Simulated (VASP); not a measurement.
Set up this calculation in VASP 6.6.1, as the native input.

```yaml
Task: single point
Functional: LDA
Potentials_or_basis: VASP PAW LDA potentials, release 64 (Mo_sv, Pd)
Cutoff: 520 eV
k_mesh: 8 × 8 × 4
Occupations: fermi-dirac, width 0.15 eV
Spin: no spin polarisation
Dipole_correction: no
Further_INCAR_settings: ALGO = Normal; EDIFF = 1e-06; NBANDS = 19
```

The structure of MoPd lies in POSCAR:

```
MoPd
1.0
    2.7985487607      0.0000000000      0.0000000000
   -1.3992743803      2.4236059309      0.0000000000
    0.0000000000      0.0000000000      4.5739679674
Mo Pd
1 1
Direct
    0.6630700000      0.3289700000      0.5247000000
    0.3378300000      0.6529100000      0.0016800000
```

The input as run:

INCAR

```
ALGO     = Normal         # electronic algorithm
EDIFF    = 1E-6           # SCF threshold, eV
ENCUT    = 520            # plane-wave cutoff, eV
GGA      = CA             # functional
ISIF     = 2              # what is computed and relaxed
ISMEAR   = -1             # smearing method
LASPH    = True           # aspherical terms in the spheres
LCHARG   = True           # write CHGCAR
LELF     = True           # ELF
LREAL    = False          # projectors in reciprocal space
LVHAR    = True         
LWAVE    = False          # write WAVECAR
NBANDS   = 19             # bands
NELM     = 100            # most SCF steps
PREC     = Accurate       # precision mode
SIGMA    = 0.15           # smearing width, eV
```

KPOINTS

```
k-points
0
Gamma
  8 8 4
```

Potentials or basis: VASP PAW LDA potentials, release 64 (Mo_sv, Pd).

Command:

```console
$ cat potpaw_LDA.64/Mo_sv/POTCAR potpaw_LDA.64/Pd/POTCAR > POTCAR
$ mpirun -np 1 vasp_std > vasp.out
```

It gave:

```yaml
Pressure: -13.9 GPa
Largest_force: 0.697 eV/Å
Band_gap_on_the_k_mesh: zero (band 12 reaches 11.91 eV, above the bottom of band 13 at 10.09 eV)
```

Run time: 46 s on 1 thread of Intel(R) Xeon(R) Platinum 8488C (Sapphire Rapids), with other jobs on the host, peak memory 0.2 GiB.
